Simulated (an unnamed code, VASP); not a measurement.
## ZnO in VASP and in the unnamed code

```xyz
8
Lattice="2.8630 0.0000 0.0000 -1.4315 2.4794 0.0000 0.0000 0.0000 9.3742" Properties=species:S:1:pos:R:3 pbc="T T T"
Zn    1.4315    0.8265    7.9120
Zn    0.0000    1.6529    3.2249
Zn    0.0000    0.0000    5.5689
Zn    0.0000    0.0000    0.8818
O     1.4315    0.8265    6.1493
O     0.0000    1.6529    1.4622
O     0.0000    0.0000    3.8052
O     0.0000    0.0000    8.4923
```

Alike in both runs: task relaxation of cell and atoms; functional PBE; k mesh 6 × 6 × 2; occupations gaussian, width 0.1 eV; no spin polarisation.

|  | VASP | unnamed code |
| --- | --- | --- |
| version | VASP 6.6.1 | unnamed code |
| potentials or method | VASP PAW PBE potentials, release 64 (Zn, O), cutoff 600 eV | scalar-relativistic, plane waves, PAW |
| valence electrons in the cell | 72 | 72 |

|  | VASP | unnamed code | unnamed code less VASP |
| --- | --- | --- | --- |
| gap on the k mesh at the Fermi level, each at its own relaxed structure (eV) | 0.66 | 0.69 | +0.025 |
| relaxed volume (Å³/atom) | 12.34 | 12.31 | -0.029 |
| relaxed cell length with the largest relative difference (Å) | 10.681 | 10.625 | -0.0566 |

The k mesh is coarse, so the values compare programs but aren't converged. Noted on VASP's run: the volume moved by over 15 %.

Cost of the runs:

- unnamed code: 50 s of wall time on 1 thread of an Arm Neoverse V1, started by `dft run input.yaml --threads 1 --pin off --max-ram 2560MiB --backend cpu --events-out ev --progress --plain --runs-dir out`.

Each run was timed once on a host shared with other jobs, which can slow it. The unnamed code's time covers its whole relaxation, of 9 steps. The unnamed code was a development build. These times show the scale of the cost.
